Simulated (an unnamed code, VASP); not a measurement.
# EuYS3: VASP beside the unnamed code

File INCAR:

```
SYSTEM = EuYS3
PREC = Accurate
ENCUT = 600
EDIFF = 1E-6
ISMEAR = 0
SIGMA = 0.1
LREAL = .FALSE.
LASPH = .TRUE.
NELM = 150
ALGO = Normal
ISIF = 3
LWAVE = .FALSE.
LCHARG = .FALSE.
ISPIN = 2
MAGMOM = 0 7 0 0 0
LORBIT = 11
LMAXMIX = 6
GGA = PE
IBRION = 2
NSW = 90
EDIFFG = -0.04
```

The input KPOINTS:

```
Automatic mesh
0
G
  4 4 4
  0 0 0
```

The input POSCAR:

```
EuYS3
1.0
    4.4974755400      0.0000000000      0.0000000000
    0.0000000000      4.4974755400      0.0000000000
    0.0000000000      0.0000000000      4.4974755400
Y Eu S
1 1 3
Direct
    0.0000000000      0.0000000000      0.0000000000
    0.5000000000      0.5000000000      0.5000000000
    0.5000000000      0.0000000000      0.0000000000
    0.0000000000      0.5000000000      0.0000000000
    0.0000000000      0.0000000000      0.5000000000
```

Input for the unnamed code:

```yaml
crystal:
  lattice:
    - [4.49747554, 0.0, 0.0]
    - [0.0, 4.49747554, 0.0]
    - [0.0, 0.0, 4.49747554]
  atoms:
    - { symbol: "Y", position: [0.0, 0.0, 0.0] }
    - { symbol: Eu, position: [0.5, 0.5, 0.5], spin: 7.0 }
    - { symbol: S, position: [0.5, 0.0, 0.0] }
    - { symbol: S, position: [0.0, 0.5, 0.0] }
    - { symbol: S, position: [0.0, 0.0, 0.5] }
basis:
  ecutwfc: 420
kpoints:
  mp_grid: { grid: [4, 4, 4] }
hamiltonian:
  xc: pbe
scf:
  occupations: { method: gaussian, width: 0.1 }
  lower_state_search: "off"
output:
  forces: true
  stress: true
  eigenvalues: true
  populations: true
magnetization:
  spin_polarized: true
relax:
  adjacent_minimum: "off"
  f_tol: 0.04
  max_steps: 70
  cell: { stress_tol: 0.4 }
```

Alike in both runs: task relaxation of cell and atoms; functional PBE; k mesh 4 × 4 × 4; occupations gaussian, width 0.1 eV; collinear spin.

|  | VASP | unnamed code |
| --- | --- | --- |
| version | VASP 6.6.1 | unnamed code |
| potentials or method | VASP PAW PBE potentials, release 64 (Y_sv, Eu, S) | scalar-relativistic, plane waves, PAW |
| plane-wave cutoff (eV) | 600 | 420 |
| valence electrons in the cell | 46 | 46 |

The unnamed code gave:

```
gap on the k mesh at the Fermi level, each at its own relaxed structure (eV)  : none
net moment per atom (μB)                                                      : 1.30
size of the moment on the site where the two differ most (μB)                 : 6.81
relaxed volume (Å³/atom)                                                      : 27.77
relaxed length of the cell vector where the two differ most in proportion (Å) : 5.178
```

**Question.** What did VASP give for the same quantities?

**Answer.** gap on the k mesh at the Fermi level, each at its own relaxed structure (eV): none; net moment per atom (μB): 0.31; size of the moment on the site where the two differ most (μB): 1.37; relaxed volume (Å³/atom): 27.45; relaxed length of the cell vector where the two differ most in proportion (Å): 5.158.

The net moments are unlike, so the other rows may belong to different states. Site moments also hang on the region over which each program counts them. A gap of «none» marks a metal or a gap that the smearing closes.

Spin-orbit coupling is off throughout. Noted on VASP's run: the volume moved by over 15 %.

Time and hardware:

- unnamed code: 64 s of wall time on 1 thread of an Arm Neoverse V1, started by `dft run input.yaml --threads 1 --pin off --max-ram 2048MiB --backend cpu --events-out ev --progress --plain --runs-dir out`.

Each time is that of a single run on a shared host, so it is rough. The unnamed code's time covers its whole relaxation, of 8 steps. The unnamed code was a development build.
